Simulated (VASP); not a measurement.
Write the native input for VASP 6.6.1 that does the following.

| Quantity | Value |
| --- | --- |
| Task | single point |
| Functional | PBE |
| Potentials or basis | VASP PAW PBE potentials, release 64 (Cs_sv) |
| Cutoff | 520 eV |
| k mesh | 3 × 3 × 3 |
| Occupations | methfessel-paxton, width 0.15 eV |
| Spin | collinear spin |
| Starting moments | [0.18] μB |
| Dipole correction | no |
| Further INCAR settings | ALGO = Normal; EDIFF = 1e-06; NBANDS = 14 |

The structure of Cs lies in POSCAR:

```
Cs
1.0
    5.0212038749      0.0000000000      0.0000000000
    0.0000000000      5.0212038749      0.0000000000
    0.0000000000      0.0000000000      5.0212038749
Cs
1
Direct
    0.0000000000      0.0000000000      0.0000000000
```

This isn't the form of Cs at room conditions, which is bcc.

One way to write it, as run:

INCAR

```
PREC = Accurate
ENCUT = 520
EDIFF = 1E-6
ISMEAR = 1
SIGMA = 0.15
LREAL = F
LASPH = T
NELM = 150
ALGO = Normal
ISIF = 2
LWAVE = F
LCHARG = T
ISPIN = 2
MAGMOM = 0.18
LORBIT = 11
GGA = PE
LELF = T
LVHAR = T
NBANDS = 14
```

KPOINTS

```
Automatic mesh
0
Gamma
  3 3 3
```

Potentials or basis: VASP PAW PBE potentials, release 64 (Cs_sv).

The run is started by

```sh
$ cat potpaw_PBE.64/Cs_sv/POTCAR > POTCAR
$ mpirun -np 1 vasp_std > vasp.out
```

Results of the run:

```yaml
Pressure: -0.1 GPa
Net_moment: 0.40 μB per cell
Site_moments: Cs +0.02 μB
Valence_electrons_inside_the_program's_atomic_spheres: Cs 6.54
```

Caveat: the k points lie up to 0.42 Å⁻¹ apart.

Wall time 24 s on 1 thread of Intel Xeon 8259CL (shared host), peak memory 0.27 GiB.
